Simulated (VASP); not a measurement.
Wanted: the native input for a VASP 6.6.1 run.

| Quantity | Value |
| --- | --- |
| Task | single point |
| Functional | PBE |
| Potentials or basis | VASP PAW PBE potentials, release 64 (W_sv, C, N) |
| Cutoff | 600 eV |
| k mesh | 8 × 8 × 8 |
| Occupations | gaussian, width 0.1 eV |
| Spin | no spin polarisation |
| Dipole correction | no |
| Further INCAR settings | ALGO = Normal; EDIFF = 1e-06; NBANDS = 65 |

The structure of W2CN4 lies in POSCAR:

```
W2CN4
1.0
    0.0000000000      4.0486768773      4.0486768773
    4.0486768773      0.0000000000      4.0486768773
    4.0486768773      4.0486768773      0.0000000000
W C N
4 2 8
Direct
    0.6250000000      0.1250000000      0.6250000000
    0.6250000000      0.6250000000      0.1250000000
    0.1250000000      0.6250000000      0.6250000000
    0.6250000000      0.6250000000      0.6250000000
    0.0000000000      0.0000000000      0.0000000000
    0.2500000000      0.2500000000      0.2500000000
    0.8902217486      0.8902217486      0.3293347542
    0.8902217486      0.3293347542      0.8902217486
    0.3293347542      0.8902217486      0.8902217486
    0.8902217486      0.8902217486      0.8902217486
    0.3597782514      0.9206652458      0.3597782514
    0.3597782514      0.3597782514      0.9206652458
    0.3597782514      0.3597782514      0.3597782514
    0.9206652458      0.3597782514      0.3597782514
```

One way to write it, as run:

INCAR

```
SYSTEM = W2CN4
ALGO     = Normal         ! electronic algorithm
EDIFF    = 1E-6           ! SCF threshold, eV
ENCUT    = 600            ! plane-wave cutoff, eV
GGA      = PE             ! functional
GGA_COMPAT= .FALSE.      
ISIF     = 2              ! what is computed and relaxed
ISMEAR   = 0              ! smearing method
LASPH    = .TRUE.         ! aspherical terms in the spheres
LCHARG   = .FALSE.        ! write CHGCAR
LREAL    = .FALSE.        ! projectors in reciprocal space
LWAVE    = .FALSE.        ! write WAVECAR
NBANDS   = 65             ! bands
NELM     = 120            ! most SCF steps
PREC     = Accurate       ! precision mode
SIGMA    = 0.1            ! smearing width, eV
```

KPOINTS

```
k-points
0
G
  8 8 8
  0 0 0
```

Potentials or basis: VASP PAW PBE potentials, release 64 (W_sv, C, N).

Command:

```console
$ cat potpaw_PBE.64/W_sv/POTCAR potpaw_PBE.64/C/POTCAR potpaw_PBE.64/N/POTCAR > POTCAR
$ mpirun -np 1 vasp_std > vasp.out
```

It gave:

```
Pressure               : -18.2 GPa
Largest force          : 0.050 eV/Å
Band gap on the k mesh : zero (bands 52 and 53 overlap by 1.48 eV)
```

Caveat: the cell stands under tension; spin-orbit coupling is left out, which moves the levels of the heavy elements.

It took 11 min on 1 thread of Oxide Virtual Turin-like Processor, on a shared host, peak memory 0.43 GiB.
